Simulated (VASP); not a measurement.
# TiO (P-6m2) in VASP: further runs, part 2 of 2

VASP 6.6.1. The steps go on from the part before.

## Step 4: Single point, PBEsol

This run uses another cell than the first one, of 10.79 Å³/atom, 1.032 times its volume.

Contents of INCAR:

```
PREC = Accurate
ENCUT = 520
EDIFF = 1E-7
ISMEAR = 0
SIGMA = 0.15
LREAL = False
LASPH = True
NELM = 80
ALGO = Normal
ISIF = 2
LWAVE = False
LCHARG = True
GGA = PS
LELF = True
LVHAR = True
NBANDS = 16
```

Contents of KPOINTS:

```
Automatic mesh
0
Gamma
  18 18 16
```

Contents of POSCAR:

```
TiO
1.0
    2.9280000000      0.0000000000      0.0000000000
   -1.4640000000      2.5357223823      0.0000000000
    0.0000000000      0.0000000000      2.9055000000
Ti O
1 1
Direct
    0.6666666667      0.3333333333      0.0000000000
    0.0000000000      0.0000000000      0.5000000000
```

Potentials or basis: VASP PAW PBE potentials, release 64 (Ti_sv, O).

Command:

```sh
$ cat potpaw_PBE.64/Ti_sv/POTCAR potpaw_PBE.64/O/POTCAR > POTCAR
$ mpirun -np 1 vasp_std > vasp.out
```

OUTCAR:

```text
PREC = Accurate
   ENCUT = 520
   EDIFF = 1E-7
   ISMEAR = 0
   LREAL = False
   LASPH = True
   NELM = 80
   ISIF = 2
   GGA = PS

 ion  position               nearest neighbor table
   1  0.667  0.333  0.000-   2 2.23   2 2.23   2 2.23   2 2.23   2 2.23   2 2.23
   2  0.000  0.000  0.500-   1 2.23   1 2.23   1 2.23   1 2.23   1 2.23   1 2.23

  LATTYP: Found a hexagonal cell.
 ALAT       =     2.9280000000
 C/A-ratio  =     0.9923155738

  Lattice vectors:

 A1 = (   2.9280000000,   0.0000000000,   0.0000000000)
 A2 = (  -1.4640000000,   2.5357223823,   0.0000000000)
 A3 = (   0.0000000000,   0.0000000000,   2.9055000000)

Analysis of symmetry for initial positions (statically):
=====================================================================
 Subroutine PRICEL returns:
 Original cell was already a primitive cell.

 Routine SETGRP: Setting up the symmetry group for a
 hexagonal supercell.

 Subroutine GETGRP returns: Found 12 space group operations
 (whereof 12 operations were pure point group operations)
 out of a pool of 24 trial point group operations.

The static configuration has the point symmetry D_3h.

Analysis of symmetry for dynamics (positions and initial velocities):
=====================================================================
 Subroutine PRICEL returns:
 Original cell was already a primitive cell.

 Routine SETGRP: Setting up the symmetry group for a
 hexagonal supercell.

 Subroutine GETGRP returns: Found 12 space group operations
 (whereof 12 operations were pure point group operations)
 out of a pool of 24 trial point group operations.

The dynamic configuration has the point symmetry D_3h.

 Subroutine INISYM returns: Found 12 space group operations
 (whereof 12 operations are pure point group operations),
 and found     1 'primitive' translations

----------------------------------------------------------------------------------------

                                     Primitive cell

[... 111 lines left out ...]
  volume/ion in A,a.u.               =      10.79        72.79
  Fermi-wavevector in a.u.,A,eV,Ry     =   1.541231  2.912505 32.319190  2.375393
  Thomas-Fermi vector in A             =   2.647206
   LORBIT       =      0    0 simple, 1 ext, 2 COOP (PROOUT), +10 PAW based schemes
   GGA     = PS    functional components
   LHFCALC =     F    Hartree Fock is set to
   AEXX    =    0.0000 exact exchange contribution
   IVDW    =     0    specifies the selected vdW correction
   LEPSILON=     F    determine dielectric tensor
   LRPA    =     F    only Hartree local field effects (RPA)
 non-spin polarized calculation
 Gauss-broadening in eV      SIGMA  =   0.15
  energy-cutoff  :      520.00
  volume of cell :       21.57
 maximum number of plane-waves:       611
 NGX is ok and might be reduce to    24
   NGX = 11   NGY = 11   NGZ = 11

 number of electron      17.9999998 magnetization

 Free energy of the ion-electron system (eV)
  ---------------------------------------------------
  ext. energy  EPLUGINS =         0.00000000
  ---------------------------------------------------
  free energy    TOTEN  =       -18.53463121 eV

  energy without entropy =      -18.53386634  energy(sigma->0) =      -18.53424877

 E-fermi :   9.7872     XC(G=0): -12.4861

 val. band max:        9.6645856147   @ k =   0.0556   0.0000   0.5000
 cond. band min:       9.8200968514   @ k =   0.0000   0.0000   0.5000
 fundamental gap:      0.1555112367
 Fermi energy:         9.7871888561

 k-point     1 :       0.0000    0.0000    0.0000
  band No.  band energies     occupation
      1     -47.8464      2.00000
      2     -24.1650      2.00000
      3     -23.8679      2.00000
      4     -23.8679      2.00000
      5     -11.2853      2.00000
      6       4.5665      2.00000
[... 433 lines left out ...]
      3     -24.0884      2.00000
      4     -24.0285      2.00000
      5     -10.2655      2.00000
      6       1.7092      2.00000
[... 8 lines left out ...]
     15      20.0586      0.00000
     16      23.5012      0.00000

 [... further k-points ...]

------------------------ aborting loop because EDIFF is reached ----------------------------------------

  FORCE on cell =-STRESS in cart. coord.  units (eV):
  Direction    XX          YY          ZZ          XY          YZ          ZX
  --------------------------------------------------------------------------------------
  -------------------------------------------------------------------------------------
  Total       -3.4448920     -3.4448920     -3.4171566      0.0000000      0.0000000     -0.0000000
  in kB     -255.8541950   -255.8541950   -253.7942679      0.0000000      0.0000000     -0.0000000
  external PRESSURE =    -255.1675526 kB  Pullay stress =       0.0000000 kB

 VOLUME and BASIS-vectors are now :
 -----------------------------------------------------------------------------
  energy-cutoff  :      520.00
  volume of cell :       21.57
      direct lattice vectors                 reciprocal lattice vectors
     2.928000000  0.000000000  0.000000000     0.341530055  0.197182469  0.000000000
    -1.464000000  2.535722382  0.000000000     0.000000000  0.394364938  0.000000000
     0.000000000  0.000000000  2.905500000     0.000000000  0.000000000  0.344174841

 POSITION                                       TOTAL-FORCE (eV/Angst)
 -----------------------------------------------------------------------------------
      1.46400      0.84524      0.00000         0.000000      0.000000      0.000000
      0.00000      0.00000      1.45275        -0.000000      0.000000      0.000000
 -----------------------------------------------------------------------------------
    total drift:                               -0.000000      0.000000      0.000000

  FREE ENERGIE OF THE ION-ELECTRON SYSTEM (eV)
  ---------------------------------------------------
  free  energy   TOTEN  =       -18.5346312057 eV

  energy  without entropy=      -18.5338663361  energy(sigma->0) =      -18.53424877
```

Run time: 40 s. Hardware: 1 thread of Intel Xeon 6975P-C (Granite Rapids), shared host; peak memory 0.23 GiB.

What came out:

```yaml
Free_energy: -18.5346 eV
Pressure: -25.5 GPa
Band_gap_on_the_k_mesh: zero (band 9 reaches 9.88 eV, above the bottom of band 10 at 9.82 eV)
```

Levels at points of the mesh, in eV from the Fermi level:
```
           k point  band 6  band 7  band 8  band 9  band 10  band 11  band 12  band 13
(0.00, 0.00, 0.00)   -5.22   -5.22   -5.02   -2.61     0.81     1.44     1.44     1.80
(0.50, 0.00, 0.00)   -8.27   -5.86   -5.04   -2.13     1.40     1.58     2.39     2.51
(0.00, 0.00, 0.50)   -8.66   -4.89   -4.89    0.03     0.03     0.74     1.62     1.62
(0.50, 0.00, 0.50)   -7.43   -7.26   -6.04   -0.70     1.36     2.49     2.60     3.00
```

Caveat: the PAW data sets were made with another functional, which shifts forces and pressure a little; semilocal functionals often make such compounds metallic where correlation or magnetic order opens a gap, which also shifts bond lengths.

## Step 5: Single point, PBEsol

This run uses another cell than the first one, of 10.89 Å³/atom, 1.042 times its volume.

Contents of INCAR:

```
ALGO = Normal
EDIFF = 1E-6
ENCUT = 520
GGA = PS
ISIF = 2
ISMEAR = 0
LASPH = True
LCHARG = False
LREAL = False
LWAVE = False
NBANDS = 16
NELM = 80
PREC = Accurate
SIGMA = 0.15
```

Contents of KPOINTS:

```
k-points
0
Gamma
  18 18 16
```

Contents of POSCAR:

```
TiO
1.0
    2.8351000000      0.0000000000      0.0000000000
   -1.4175500000      2.4552686223      0.0000000000
    0.0000000000      0.0000000000      3.1290000000
Ti O
1 1
Direct
    0.6666666667      0.3333333333      0.0000000000
    0.0000000000      0.0000000000      0.5000000000
```

Command:

```sh
$ cat potpaw_PBE.64/Ti_sv/POTCAR potpaw_PBE.64/O/POTCAR > POTCAR
$ mpirun -np 1 vasp_std > vasp.out
```

Run time: 42 s. Hardware: 1 thread of Intel Xeon 6975P-C (Granite Rapids), shared host; peak memory 0.22 GiB.

Results (log left out):

| Property | Result |
| --- | --- |
| Free energy | -18.3315 eV |
| Pressure | -27.2 GPa |

Stress tensor (GPa, compression positive):
```
-15.32   0.00   0.00
  0.00 -15.32   0.00
  0.00   0.00 -50.98
```

Levels at points of the mesh, in eV from the Fermi level:
| k point | band 7 | band 8 | band 9 | band 10 | band 11 | band 12 |
| --- | --- | --- | --- | --- | --- | --- |
| (0.00, 0.00, 0.00) | -4.14 | -4.14 | -2.76 | 1.27 | 1.27 | 1.63 |
| (0.50, 0.00, 0.00) | -5.91 | -4.16 | -2.06 | 1.43 | 2.16 | 2.30 |
| (0.00, 0.00, 0.50) | -3.87 | -3.87 | -0.04 | 0.14 | 0.14 | 2.06 |
| (0.50, 0.00, 0.50) | -6.79 | -5.08 | -0.96 | 1.39 | 2.41 | 2.89 |

Caveat: the PAW data sets were made with another functional, which shifts forces and pressure a little; semilocal functionals often make such compounds metallic where correlation or magnetic order opens a gap, which also shifts bond lengths.

## Step 6: Single point, PBEsol

This run uses another cell than the first one, of 10.85 Å³/atom, 1.038 times its volume.

Contents of INCAR:

```
SYSTEM = TiO
  PREC = Accurate
  ENCUT = 520
  EDIFF = 1E-7
  ISMEAR = 0
  SIGMA = 0.15
  LREAL = .FALSE.
  LASPH = .TRUE.
  NELM = 60
  ALGO = Normal
  ISIF = 2
  LWAVE = .FALSE.
  LCHARG = .FALSE.
  GGA = PS
  NBANDS = 16
```

Contents of KPOINTS:

```
Automatic mesh
0
G
  18 18 16
  0 0 0
```

Contents of POSCAR:

```
TiO
1.0
    2.8816000000      0.0000000000      0.0000000000
   -1.4408000000      2.4955388035      0.0000000000
    0.0000000000      0.0000000000      3.0173000000
Ti O
1 1
Direct
    0.6666666667      0.3333333333      0.0000000000
    0.0000000000      0.0000000000      0.5000000000
```

Potentials or basis: VASP PAW PBE potentials, release 64 (Ti_sv, O).

Command:

```sh
$ cat potpaw_PBE.64/Ti_sv/POTCAR potpaw_PBE.64/O/POTCAR > POTCAR
$ mpirun -np 1 vasp_std > vasp.out
```

OUTCAR:

```text
SYSTEM = TiO
   PREC = Accurate
   ENCUT = 520
   EDIFF = 1E-7
   ISMEAR = 0
   LREAL = .FALSE.
   LASPH = .TRUE.
   NELM = 60
   ISIF = 2
   GGA = PS

 ion  position               nearest neighbor table
   1  0.667  0.333  0.000-   2 2.25   2 2.25   2 2.25   2 2.25   2 2.25   2 2.25
   2  0.000  0.000  0.500-   1 2.25   1 2.25   1 2.25   1 2.25   1 2.25   1 2.25

  LATTYP: Found a hexagonal cell.
 ALAT       =     2.8816000000
 C/A-ratio  =     1.0470918934

  Lattice vectors:

 A1 = (   2.8816000000,   0.0000000000,   0.0000000000)
 A2 = (  -1.4408000000,   2.4955388035,   0.0000000000)
 A3 = (   0.0000000000,   0.0000000000,   3.0173000000)

Analysis of symmetry for initial positions (statically):
=====================================================================
 Subroutine PRICEL returns:
 Original cell was already a primitive cell.

 Routine SETGRP: Setting up the symmetry group for a
 hexagonal supercell.

 Subroutine GETGRP returns: Found 12 space group operations
 (whereof 12 operations were pure point group operations)
 out of a pool of 24 trial point group operations.

The static configuration has the point symmetry D_3h.
[... 161 lines left out ...]

 E-fermi :   9.5923     XC(G=0): -12.4613

 val. band max:        9.5329987932   @ k =   0.0000   0.0000   0.3750
 cond. band min:       9.6483472174   @ k =   0.0000   0.0000   0.5000
 fundamental gap:      0.1153484241
 Fermi energy:         9.5922711792

 k-point     1 :       0.0000    0.0000    0.0000
  band No.  band energies     occupation
      1     -48.0236      2.00000
      2     -24.3926      2.00000
      3     -23.9979      2.00000
      4     -23.9979      2.00000
      5     -11.2501      2.00000
      6       4.4829      2.00000
[... 433 lines left out ...]
      3     -24.3014      2.00000
      4     -24.1774      2.00000
      5     -10.1642      2.00000
      6       1.7457      2.00000
[... 8 lines left out ...]
     15      20.1896      0.00000
     16      23.3817      0.00000

 [... further k-points ...]

------------------------ aborting loop because EDIFF is reached ----------------------------------------

  FORCE on cell =-STRESS in cart. coord.  units (eV):
  Direction    XX          YY          ZZ          XY          YZ          ZX
  --------------------------------------------------------------------------------------
  -------------------------------------------------------------------------------------
  Total       -2.8239896     -2.8239896     -5.2199621      0.0000000      0.0000000      0.0000000
  in kB     -208.5245369   -208.5245369   -385.4441114      0.0000000      0.0000000      0.0000000
  external PRESSURE =    -267.4977284 kB  Pullay stress =       0.0000000 kB

 VOLUME and BASIS-vectors are now :
 -----------------------------------------------------------------------------
  energy-cutoff  :      520.00
  volume of cell :       21.70
      direct lattice vectors                 reciprocal lattice vectors
     2.881600000  0.000000000  0.000000000     0.347029428  0.200357534  0.000000000
    -1.440800000  2.495538804  0.000000000     0.000000000  0.400715067  0.000000000
     0.000000000  0.000000000  3.017300000     0.000000000  0.000000000  0.331422132

 POSITION                                       TOTAL-FORCE (eV/Angst)
 -----------------------------------------------------------------------------------
      1.44080      0.83185      0.00000        -0.000000      0.000000      0.000000
      0.00000      0.00000      1.50865         0.000000      0.000000      0.000000
 -----------------------------------------------------------------------------------
    total drift:                               -0.000000      0.000000      0.000000

  FREE ENERGIE OF THE ION-ELECTRON SYSTEM (eV)
  ---------------------------------------------------
  free  energy   TOTEN  =       -18.4719856749 eV

  energy  without entropy=      -18.4714314392  energy(sigma->0) =      -18.47170856
```

stdout:

```text
POSCAR found type information on POSCAR TiO
 POSCAR found :  2 types and       2 ions
 scaLAPACK will be used
 -----------------------------------------------------------------------------
|                                                                             |
|                                                                             |
|     You enforced a specific xc type in the INCAR file but a different       |
|     I HOPE YOU KNOW WHAT YOU ARE DOING!                                     |
|                                                                             |
 -----------------------------------------------------------------------------

 LDA part: xc-table for (Slater+PW92), standard interpolation
 POSCAR, INCAR and KPOINTS ok, starting setup
 FFT: planning ... GRIDC
 FFT: planning ... GRID_SOFT
 FFT: planning ... GRID
 WAVECAR not read
 entering main loop
```

It took 47 s on 1 thread of Intel Xeon 6975P-C (Granite Rapids), shared host; peak memory 0.23 GiB.

Results:

| Property | Result |
| --- | --- |
| Free energy | -18.4720 eV |
| Pressure | -26.7 GPa |
| Band gap on the k mesh | zero (band 9 reaches 9.67 eV, above the bottom of band 10 at 9.65 eV) |

Stress tensor (GPa, compression positive):
```
-20.85   0.00   0.00
  0.00 -20.85   0.00
  0.00   0.00 -38.54
```

Levels at points of the mesh, in eV from the Fermi level:
| k point | band 5 | band 6 | band 7 | band 8 | band 9 | band 10 | band 11 | band 12 | band 13 | band 14 |
| --- | --- | --- | --- | --- | --- | --- | --- | --- | --- | --- |
| (0.00, 0.00, 0.00) | -20.84 | -5.11 | -4.73 | -4.73 | -2.69 | 1.17 | 1.32 | 1.32 | 1.81 | 1.81 |
| (0.50, 0.00, 0.00) | -19.75 | -8.06 | -5.95 | -4.65 | -2.10 | 1.37 | 1.85 | 2.31 | 2.68 | 5.38 |
| (0.00, 0.00, 0.50) | -19.98 | -8.48 | -4.44 | -4.44 | 0.06 | 0.06 | 0.31 | 1.82 | 1.82 | 6.15 |
| (0.50, 0.00, 0.50) | -19.80 | -7.15 | -7.14 | -5.62 | -0.86 | 1.37 | 2.46 | 2.65 | 3.03 | 7.26 |

Caveat: the PAW data sets were made with another functional, which shifts forces and pressure a little; semilocal functionals often make such compounds metallic where correlation or magnetic order opens a gap, which also shifts bond lengths.

## Step 7: Overview

| cell | gap on the mesh (eV) | pressure (GPa) |
| --- | --- | --- |
| a = 2.882, b = 2.882, c = 2.905 Å, angles 90.0, 90.0, 120.0°, 2 atoms | none | -21.0 |
| a = 2.789, b = 2.789, c = 3.129 Å, angles 90.0, 90.0, 120.0°, 2 atoms | - | -22.6 |
| a = 2.928, b = 2.928, c = 2.905 Å, angles 90.0, 90.0, 120.0°, 2 atoms | none | -25.5 |
| a = 2.835, b = 2.835, c = 3.129 Å, angles 90.0, 90.0, 120.0°, 2 atoms | - | -27.2 |
| a = 2.882, b = 2.882, c = 3.017 Å, angles 90.0, 90.0, 120.0°, 2 atoms | none | -26.7 |

Alike in all rows: task single point; level PBEsol; potentials or basis VASP PAW PBE potentials, release 64 (Ti_sv, O); no spin polarisation; k mesh 18 × 18 × 16; cutoff (eV) 520; smearing gaussian 0.15 eV.

Caveats: the PAW data sets were made with another functional, which shifts forces and pressure a little; semilocal functionals often make such compounds metallic where correlation or magnetic order opens a gap, which also shifts bond lengths.

Total energies depend on the potentials used, so only differences within one code and one set of settings carry meaning.
